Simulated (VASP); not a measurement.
## CoMo: single point with LDA

Crystal: CoMo.

```
Co Mo
1.0
     2.69493    0.00000    0.00000
    -1.34746    2.33388    0.00000
     0.00000    0.00000    4.18362
Co Mo
1 1
Cartesian
  1.3475 0.7780 2.0918
  0.0000 1.5559 0.0000
```

```json
{
  "Program": "VASP 6.6.1",
  "Task": "single point",
  "Functional": "LDA",
  "Potentials or basis": "VASP PAW LDA potentials, release 64 (Co_sv, Mo_sv)",
  "Cutoff": "690 eV",
  "k mesh": "14 × 14 × 8",
  "Occupations": "fermi-dirac, width 0.05 eV",
  "Spin": "no spin polarisation",
  "Dipole correction": "no",
  "Further INCAR settings": "ALGO = Normal; EDIFF = 1e-06; NBANDS = 22"
}
```

The pressure is -12.8 GPa. The band gap on the k mesh is zero (an odd number of electrons rules out a gap without spin polarisation).

Stress tensor (GPa, compression positive):
```
-12.68   0.00   0.00
  0.00 -12.68   0.00
  0.00   0.00 -13.12
```

Levels at points of the mesh, in eV from the Fermi level:
| k point | band 14 | band 15 | band 16 | band 17 | band 18 | band 19 |
| --- | --- | --- | --- | --- | --- | --- |
| (0.00, 0.00, 0.00) | -0.94 | -0.94 | -0.46 | -0.46 | 1.49 | 2.89 |
| (0.50, 0.00, 0.00) | -1.13 | -0.73 | 0.12 | 2.71 | 2.83 | 4.97 |
| (0.00, 0.00, 0.50) | -1.53 | -1.53 | -1.52 | 0.45 | 0.45 | 2.84 |
| (0.50, 0.00, 0.50) | -0.21 | 0.07 | 1.20 | 1.96 | 2.15 | 4.17 |

Run time: 100 s on 1 thread of Intel(R) Xeon(R) Platinum 8259CL CPU @ 2.50GHz (Skylake/Cascade Lake), on a shared host, peak memory 0.22 GiB.

Caveat: the cell stands under tension; the run has no spin polarisation. Spin polarisation is off, so any magnetic state and its effect on volume and gap are missing.
